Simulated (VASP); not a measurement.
A run of VASP 6.6.1:

File POSCAR:

```
Au
1.0
    2.9282564145      0.0000000000      0.0000000000
   -1.4641282072      2.5359444437      0.0000000000
    0.0000000000      0.0000000000      5.0237581936
Au
2
Direct
    0.3333333333      0.6666666667      0.7500000000
    0.6666666667      0.3333333333      0.2500000000
```

INCAR.step1

```
SYSTEM = Au
ALGO     = Normal         ! electronic algorithm
EDIFF    = 1E-4           ! SCF threshold, eV
ENCUT    = 520            ! plane-wave cutoff, eV
GGA      = PE             ! functional
ISMEAR   = 0              ! smearing method
LASPH    = .TRUE.         ! aspherical terms in the spheres
LCHARG   = .FALSE.        ! write CHGCAR
LREAL    = .FALSE.        ! projectors in reciprocal space
LWAVE    = .TRUE.         ! write WAVECAR
NBANDS   = 18             ! bands
NELM     = 60             ! most SCF steps
PREC     = Accurate       ! precision mode
SIGMA    = 0.1            ! smearing width, eV
```

The input INCAR.step2:

```
SYSTEM = Au
ALGO     = Normal         ! electronic algorithm
EDIFF    = 1E-7           ! SCF threshold, eV
ENCUT    = 520            ! plane-wave cutoff, eV
ISIF     = 2              ! what is computed and relaxed
ISMEAR   = 0              ! smearing method
ISTART   = 1            
LASPH    = .TRUE.         ! aspherical terms in the spheres
LCHARG   = .FALSE.        ! write CHGCAR
LMIXTAU  = .TRUE.       
LREAL    = .FALSE.        ! projectors in reciprocal space
LWAVE    = .FALSE.        ! write WAVECAR
METAGGA  = R2SCAN         ! meta-GGA
NBANDS   = 18             ! bands
NELM     = 60             ! most SCF steps
PREC     = Accurate       ! precision mode
SIGMA    = 0.1            ! smearing width, eV
```

File KPOINTS:

```
k-points
0
G
  18 18 10
  0 0 0
```

Potentials or basis: VASP PAW PBE potentials, release 64 (Au).

Launch:

```console
$ cat potpaw_PBE.64/Au/POTCAR > POTCAR
$ cp INCAR.step1 INCAR
$ mpirun -np 1 vasp_std > vasp.out
$ cp INCAR.step2 INCAR
$ mpirun -np 1 vasp_std > vasp.out
```

Hardware: 1 thread of Intel(R) Xeon(R) 6975P-C (Granite Rapids), on a shared host.

Task: How long does it take, and how much memory?

Result: Run time: 2.9 min on 1 thread of Intel(R) Xeon(R) 6975P-C (Granite Rapids) (shared host), peak memory 0.26 GiB. Counts: k points 222.
